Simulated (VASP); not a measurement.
# Si4C5 in VASP: single point with LDA

Aim: the single point of Si4C5 with LDA.

All numbers are computed with VASP 6.6.1; they aren't measurements. Logs are shortened: lines on timing, memory, paths and dates and some standing lists are left out, and cuts for length are marked.

**1. The cell of the first run**

The cell holds a slab with vacuum, 9 atoms: a = 3.056 Å, b = 3.056 Å, c = 23.638 Å, α = 90.00°, β = 90.00°, γ = 120.00°.

**2. Single point, LDA, collinear spin**

Contents of INCAR:

```
SYSTEM = Si4C5
PREC = Accurate ; ENCUT = 520
EDIFF = 1E-6 ; ISMEAR = 0
SIGMA = 0.05 ; LREAL = .FALSE.
LASPH = .TRUE. ; NELM = 150
ALGO = Normal ; ISIF = 2
LWAVE = .FALSE. ; LCHARG = .FALSE.
ISPIN = 2 ; MAGMOM = 0 0 0 0 2 0 0 0 0
LORBIT = 11 ; LDIPOL = .TRUE.
IDIPOL = 3 ; DIPOL = 0.5 0.5 0.369
NBANDS = 32
```

Contents of KPOINTS:

```
regular mesh
0
G
  9 9 1
  0 0 0
```

Contents of POSCAR:

```
Si4C5
1.0
    3.0563072983      0.0000000000      0.0000000000
   -1.5281536492      2.6468397621      0.0000000000
    0.0000000000      0.0000000000     23.6378374631
C Si
5 4
Direct
    0.3333333333      0.6666666666      0.1692202176
    0.6666666667      0.3333333333      0.2753282571
    0.3333333333      0.6666666666      0.3826369403
    0.6666666667      0.3333333333      0.4898183375
    0.6666666667      0.8333333333      0.5850665799
    0.6666666667      0.3333333333      0.1955786881
    0.3333333333      0.6666666666      0.3016867276
    0.6666666667      0.3333333333      0.4074705945
    0.3333333333      0.6666666666      0.5134918743
```

Potentials or basis: VASP PAW LDA potentials, release 64 (C, Si).

Started as:

```bash
$ cat potpaw_LDA.64/C/POTCAR potpaw_LDA.64/Si/POTCAR > POTCAR
$ mpirun -np 1 vasp_std > vasp.out
```

OUTCAR:

```text
SYSTEM = Si4C5
   PREC = Accurate
   ENCUT = 520
   EDIFF = 1E-6
   ISMEAR = 0
   LREAL = .FALSE.
   LASPH = .TRUE.
   NELM = 150
   ISIF = 2
   ISPIN = 2
   LORBIT = 11

 ion  position               nearest neighbor table
   1  0.333  0.667  0.169-   6 1.87   6 1.87   6 1.87
   2  0.667  0.333  0.275-   7 1.87   7 1.87   7 1.87   6 1.89
   3  0.333  0.667  0.383-   8 1.86   8 1.86   8 1.86   7 1.91
   4  0.667  0.333  0.490-   9 1.85   9 1.85   9 1.85   8 1.95
   5  0.667  0.833  0.585-   9 1.91
   6  0.667  0.333  0.196-   1 1.87   1 1.87   1 1.87   2 1.89   7 3.07   7 3.07   7 3.07
   7  0.333  0.667  0.302-   2 1.87   2 1.87   2 1.87   3 1.91   8 3.06   8 3.06   8 3.06   6 3.07
                             6 3.07   6 3.07
   8  0.667  0.333  0.407-   3 1.86   3 1.86   3 1.86   4 1.95   7 3.06   7 3.06   7 3.06   9 3.07
                             9 3.07   9 3.07
   9  0.333  0.667  0.513-   4 1.85   4 1.85   4 1.85   5 1.91   8 3.07   8 3.07   8 3.07

  LATTYP: Found a hexagonal cell.
 ALAT       =     3.0563072983
 C/A-ratio  =     7.7341167481

  Lattice vectors:

 A1 = (   3.0563072983,   0.0000000000,   0.0000000000)
 A2 = (  -1.5281536492,   2.6468397621,   0.0000000000)
 A3 = (   0.0000000000,   0.0000000000,  23.6378374631)

Analysis of symmetry for initial positions (statically):
=====================================================================
 Subroutine PRICEL returns:
 Original cell was already a primitive cell.

 Routine SETGRP: Setting up the symmetry group for a
 hexagonal supercell.

 Subroutine GETGRP returns: Found  2 space group operations
 (whereof  2 operations were pure point group operations)
 out of a pool of 24 trial point group operations.

The static configuration has the point symmetry C_1h.

Analysis of symmetry for dynamics (positions and initial velocities):
=====================================================================
 Subroutine PRICEL returns:
 Original cell was already a primitive cell.

 Routine SETGRP: Setting up the symmetry group for a
 hexagonal supercell.

 Subroutine GETGRP returns: Found  2 space group operations
 (whereof  2 operations were pure point group operations)
 out of a pool of 24 trial point group operations.

The dynamic configuration has the point symmetry C_1h.

Analysis of structural, dynamic, and magnetic symmetry:
=====================================================================
 Subroutine PRICEL returns:
 Original cell was already a primitive cell.

 Routine SETGRP: Setting up the symmetry group for a
 hexagonal supercell.

 Subroutine GETGRP returns: Found  2 space group operations
 (whereof  2 operations were pure point group operations)
 out of a pool of 24 trial point group operations.

The overall configuration has the point symmetry C_1h.

 Subroutine INISYM returns: Found  2 space group operations
 (whereof  2 operations are pure point group operations),
 and found     1 'primitive' translations

----------------------------------------------------------------------------------------

                                     Primitive cell

  volume of cell :     191.2196

  direct lattice vectors                    reciprocal lattice vectors
     3.056307298  0.000000000  0.000000000     0.327192230  0.188904522  0.000000000
    -1.528153649  2.646839762  0.000000000     0.000000000  0.377809044  0.000000000
     0.000000000  0.000000000 23.637837463     0.000000000  0.000000000  0.042305054

  length of vectors
     3.056307298  3.056307298 23.637837463     0.377809044  0.377809044  0.042305054

  position of ions in fractional coordinates (direct lattice)
     0.333333333  0.666666667  0.169220218
     0.666666667  0.333333333  0.275328257
     0.333333333  0.666666667  0.382636940
     0.666666667  0.333333333  0.489818337
     0.666666667  0.833333333  0.585066580
     0.666666667  0.333333333  0.195578688
     0.333333333  0.666666667  0.301686728
     0.666666667  0.333333333  0.407470594
     0.333333333  0.666666667  0.513491874

  ion indices of the primitive-cell ions
   primitive index   ion index
                 1           1
                 2           2
                 3           3
                 4           4
                 5           5
                 6           6
                 7           7
                 8           8
[... 69 lines left out ...]
   LASPH  =      T    aspherical Exc in radial PAW
   ENCUT  =  520.0 eV  38.22 Ry    6.18 a.u.   5.68  5.68 43.95*2*pi/ulx,y,z
   NELM   =    150;   NELMIN=  2; NELMDL= -5     # of ELM steps
   EDIFF  = 0.1E-05   stopping-criterion for ELM
   LREAL  =      F    real-space projection
   EDIFFG = 0.1E-04   stopping-criterion for IOM
   NSW    =      0    number of steps for IOM
   IBRION =     -1    ionic relax: 0-MD 1-quasi-New 2-CG
   NFREE  =      0    steps in history (QN), initial steepest desc. (CG)
   ISIF   =      2    stress and relaxation
   ISYM   =      2    0-nonsym 1-usesym 2-fastsym
   POTIM  = 0.5000    time-step for ionic-motion
   TEBEG  =    0.0;   TEEND  =   0.0 temperature during run
   PSTRESS=    0.0 pullay stress
   NELECT =      36.0000    total number of electrons
   NUPDOWN=      -1.0000    fix difference up-down
   EMIN   =  10.00;   EMAX   =-10.00  energy-range for DOS
   EFERMI =   0.00;   METHOD = LEGACY
   ISMEAR =     0;   SIGMA  =   0.05  broadening in eV -4-tet -1-fermi 0-gaus
   EFERMI_NEDOS =   21; number of points for ismear=-14 and -15
   IALGO  =     38    algorithm
   IMIX   =      4    mixing-type and parameters
     AMIX     =   0.40;   BMIX     =  1.00
     AMIX_MAG =   1.60;   BMIX_MAG =  1.00
  volume/ion in A,a.u.               =      21.25       143.38
  Fermi-wavevector in a.u.,A,eV,Ry     =   0.938278  1.773088 11.978101  0.880366
  Thomas-Fermi vector in A             =   2.065474
   LORBIT       =     11    0 simple, 1 ext, 2 COOP (PROOUT), +10 PAW based schemes
   GGA     = CA    functional components
   LHFCALC =     F    Hartree Fock is set to
   AEXX    =    0.0000 exact exchange contribution
   IVDW    =     0    specifies the selected vdW correction
   LEPSILON=     F    determine dielectric tensor
   LRPA    =     F    only Hartree local field effects (RPA)
 spin polarized calculation
 Gauss-broadening in eV      SIGMA  =   0.05
  energy-cutoff  :      520.00
  volume of cell :      191.22
 maximum number of plane-waves:      5187
   NGX = 11   NGY = 11   NGZ = 87

 dipolmoment           0.000000      0.000000     -0.003675 electrons x Angstroem

 number of electron      35.9999998 magnetization       0.6946144

 dipolmoment           0.000000      0.000000      0.022962 electrons x Angstroem

 Free energy of the ion-electron system (eV)
  ---------------------------------------------------
  ext. energy  EPLUGINS =         0.00000000
  ---------------------------------------------------
  free energy    TOTEN  =       -67.51728754 eV

  energy without entropy =      -67.50450500  energy(sigma->0) =      -67.51089627

 E-fermi :   0.2077     XC(G=0):  -6.2980

 val. band max:        0.2072213554   @ k =  -0.1111   0.4444   0.0000
 cond. band min:       0.2083431585   @ k =   0.2222   0.1111   0.0000
 fundamental gap:      0.0011218031
 Fermi energy:         0.2077225141

 spin component 1

 k-point     1 :       0.0000    0.0000    0.0000
  band No.  band energies     occupation
      1     -15.8884      1.00000
      2     -15.0459      1.00000
      3     -13.9695      1.00000
      4     -12.3474      1.00000
      5     -10.4570      1.00000
      6      -7.6053      1.00000
[... 781 lines left out ...]
     29       8.7321      0.00000
     30       9.2470      0.00000

 [... further k-points ...]

 spin component 2

 k-point     1 :       0.0000    0.0000    0.0000
  band No.  band energies     occupation
      1     -15.8543      1.00000
      2     -14.9937      1.00000
      3     -13.9173      1.00000
      4     -12.3202      1.00000
      5     -10.1320      1.00000
      6      -7.5048      1.00000
[... 781 lines left out ...]
     29       8.7565      0.00000
     30       9.2765      0.00000

 [... further k-points ...]

 [bands above 30 left out]

------------------------ aborting loop because EDIFF is reached ----------------------------------------

 vacuum level on the upper side and lower side of the slab       (xc-potential included)        -0.022        -0.526

  FORCE on cell =-STRESS in cart. coord.  units (eV):
  Direction    XX          YY          ZZ          XY          YZ          ZX
  --------------------------------------------------------------------------------------
  -------------------------------------------------------------------------------------
  Total       -2.0057746     -1.3079924     -1.0703799     -0.6042971     -0.3400330     -0.5889549
  in kB      -16.8058430    -10.9593147     -8.9684236     -5.0632420     -2.8490449     -4.9346939
  external PRESSURE =     -12.2445271 kB  Pullay stress =       0.0000000 kB

 VOLUME and BASIS-vectors are now :
 -----------------------------------------------------------------------------
  energy-cutoff  :      520.00
  volume of cell :      191.22
      direct lattice vectors                 reciprocal lattice vectors
     3.056307298  0.000000000  0.000000000     0.327192230  0.188904522  0.000000000
    -1.528153649  2.646839762  0.000000000     0.000000000  0.377809044  0.000000000
     0.000000000  0.000000000 23.637837463     0.000000000  0.000000000  0.042305054

 POSITION                                       TOTAL-FORCE (eV/Angst)
 -----------------------------------------------------------------------------------
     -0.00000      1.76456      4.00000         0.001898      0.001096      2.336576
      1.52815      0.88228      6.50816        -0.008009     -0.004624      0.897767
     -0.00000      1.76456      9.04471         0.000495      0.000286     -0.369823
      1.52815      0.88228     11.57825         0.065681      0.037921     -1.567125
      0.76408      2.20570     13.82971        -0.292380     -0.168806      0.028003
      1.52815      0.88228      4.62306        -0.001622     -0.000936     -2.730969
     -0.00000      1.76456      7.13122         0.001387      0.000801     -0.402233
      1.52815      0.88228      9.63172         0.036331      0.020976      0.626836
     -0.00000      1.76456     12.13784         0.196219      0.113287      1.180968
 -----------------------------------------------------------------------------------
    total drift:                               -0.000034     -0.000019      0.000496

  FREE ENERGIE OF THE ION-ELECTRON SYSTEM (eV)
  ---------------------------------------------------
  free  energy   TOTEN  =       -67.5172875402 eV

  energy  without entropy=      -67.5045049989  energy(sigma->0) =      -67.51089627

 vacuum level on the upper side and lower side of the slab         7.343         6.830

 total charge

# of ion       s       p       d       tot
------------------------------------------
    1        0.865   1.539   0.000   2.404
    2        0.841   1.714   0.000   2.554
    3        0.835   1.726   0.000   2.561
    4        0.845   1.705   0.000   2.551
    5        0.998   1.073   0.000   2.070
    6        0.716   0.989   0.000   1.705
    7        0.714   0.981   0.000   1.696
    8        0.719   0.982   0.000   1.701
    9        0.720   0.993   0.000   1.713
--------------------------------------------------
tot          7.253  11.702   0.000  18.955

 magnetization (x)

# of ion       s       p       d       tot
------------------------------------------
    1       -0.001   0.011   0.000   0.010
    2        0.001   0.008   0.000   0.008
    3        0.001   0.009   0.000   0.010
    4        0.006   0.033   0.000   0.038
    5        0.026   0.260   0.000   0.286
    6        0.000   0.001   0.000   0.001
    7       -0.001   0.001   0.000   0.000
    8        0.001   0.006   0.000   0.008
    9       -0.000   0.010   0.000   0.010
--------------------------------------------------
tot          0.033   0.338   0.000   0.371
```

Run time: 15 min. Hardware: 1 thread of Intel Xeon Platinum 8488C (Sapphire Rapids), shared host; peak memory 0.39 GiB.

Results:

```
Free energy                                           : -67.5173 eV
Largest force                                         : 2.731 eV/Å
Net moment                                            : 0.69 μB per cell
Site moments                                          : C +0.01, +0.04, +0.29 (each value once); Si +0.00, +0.01 (each value once) μB
Valence electrons inside the program's atomic spheres : C 2.40, 2.55, 2.56, 2.07 (each value once); Si 1.71, 1.70 (each value once)
```

Forces on the atoms (eV/Å):
```
C    0.002  0.001  2.337
C   -0.008 -0.005  0.898
C    0.000  0.000 -0.370
C    0.066  0.038 -1.567
C   -0.292 -0.169  0.028
Si  -0.002 -0.001 -2.731
Si   0.001  0.001 -0.402
Si   0.036  0.021  0.627
Si   0.196  0.113  1.181
```

Levels at points of the mesh, in eV from the Fermi level:
Spin up:
| k point | band 16 | band 17 | band 18 | band 19 | band 20 | band 21 |
| --- | --- | --- | --- | --- | --- | --- |
| (0.00, 0.00, 0.00) | -0.19 | 0.18 | 0.18 | 1.77 | 2.11 | 4.48 |
Spin down:
```tsv
k point	band 14	band 15	band 16	band 17	band 18	band 19	band 20	band 21	band 22	band 23
(0.00, 0.00, 0.00)	-1.04	-0.60	0.04	0.20	0.20	2.39	2.66	4.50	5.38	5.48
```

Caveat: a moment this small can come from the mesh or the smearing.
